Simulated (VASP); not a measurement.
Here is a VASP 6.6.1 calculation.

File INCAR:

```
  ALGO = Normal
  DIPOL = 0.5 0.5 0.500
  EDIFF = 1E-7
  EDIFFG = -0.01
  ENCUT = 520
  GGA = CA
  IBRION = 2
  IDIPOL = 3
  ISIF = 2
  ISMEAR = -1
  LASPH = True
  LCHARG = False
  LDIPOL = True
  LREAL = False
  LWAVE = False
  NELM = 100
  NSW = 60
  PREC = Accurate
  SIGMA = 0.08
```

Contents of KPOINTS:

```
k-points
0
Gamma
  14 14 1
```

File POSCAR:

```
Au
1.0
    2.8625268927      0.0000000000      0.0000000000
    0.0000000000      2.8625268927      0.0000000000
    0.0000000000      0.0000000000     18.0241000000
Au
2
Direct
    0.2500000000      0.2500000000      0.4438498406
    0.7500000000      0.7500000000      0.5561501594
```

Potentials or basis: VASP PAW LDA potentials, release 64 (Au).

Launch:

```sh
$ cat potpaw_LDA.64/Au/POTCAR > POTCAR
$ mpirun -np 1 vasp_std > vasp.out
```

**Question.** Estimate the energy gained by relaxing.

**Answer.** 3.5 meV/atom.

**Question.** What does it give for the band gap on the k mesh?

**Answer.** Zero (bands 11 and 12 overlap by 5.20 eV).

Final structure:
```xyz
2
Lattice="2.8625 0.0000 0.0000 0.0000 2.8625 0.0000 0.0000 0.0000 18.0241" Properties=species:S:1:pos:R:3 pbc="T T T"
Au    0.7156    0.7156    8.0263
Au    2.1469    2.1469    9.9978
```

Caveat: spin-orbit coupling is left out, which moves the levels of the heavy elements.

The LDA relaxation behind this (2 atoms in its input) took 2.7 min on one MPI rank of Intel Xeon (Emerald Rapids). The host was shared, so the time is rough.
